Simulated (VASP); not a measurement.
Here is a VASP 6.6.1 calculation.

The input INCAR:

```
PREC = Accurate
ENCUT = 500
EDIFF = 1E-6
ISMEAR = 0
SIGMA = 0.15
LREAL = F
LASPH = T
NELM = 120
ALGO = Normal
ISIF = 2
LWAVE = F
LCHARG = F
GGA = PE
NBANDS = 31
GGA_COMPAT = F
```

Contents of KPOINTS:

```
regular mesh
0
Gamma
  3 3 3
```

Contents of POSCAR:

```
SnTeS4
1.0
   -3.1017149154      3.1017149154      3.6949263427
    3.1017149154     -3.1017149154      3.6949263427
    3.1017149154      3.1017149154     -3.6949263427
Sn Te S
1 1 4
Direct
    0.5000000000      0.5000000000      0.0000000000
    0.0000000000      0.0000000000      0.0000000000
    0.5192574725      0.0192574725      0.0385149451
    0.9807425275      0.4807425275      0.9614850549
    0.9807425275      0.0192574725      0.5000000000
    0.5192574725      0.4807425275      0.5000000000
```

Potentials or basis: VASP PAW PBE potentials, release 64 (Sn_d, Te, S).

Launch:

```sh
$ cat potpaw_PBE.64/Sn_d/POTCAR potpaw_PBE.64/Te/POTCAR potpaw_PBE.64/S/POTCAR > POTCAR
$ mpirun -np 1 vasp_std > vasp.out
```

Problem. Predict the largest force.

Solution. 0.026 eV/Å.

Problem. What does it give for the band gap on the k mesh?

Solution. Zero (bands 22 and 23 overlap by 0.67 eV).

Forces on the atoms (eV/Å):
```
Sn   0.000  0.000  0.000
Te   0.000  0.000  0.000
S   -0.018 -0.018  0.000
S    0.018  0.018  0.000
S   -0.018  0.018  0.000
S    0.018 -0.018  0.000
```

Caveat: the k points lie up to 0.44 Å⁻¹ apart, too coarse for converged energies and pressures of a metal; semilocal functionals underestimate gaps, and a narrow one can read as zero; spin-orbit coupling is left out, which moves the levels of the heavy elements.

Timing: the PBE single point behind this (6 atoms in its input) took 42 s of wall time on one MPI rank of Intel Xeon 8481C. The host was shared with other jobs, which can slow a run.
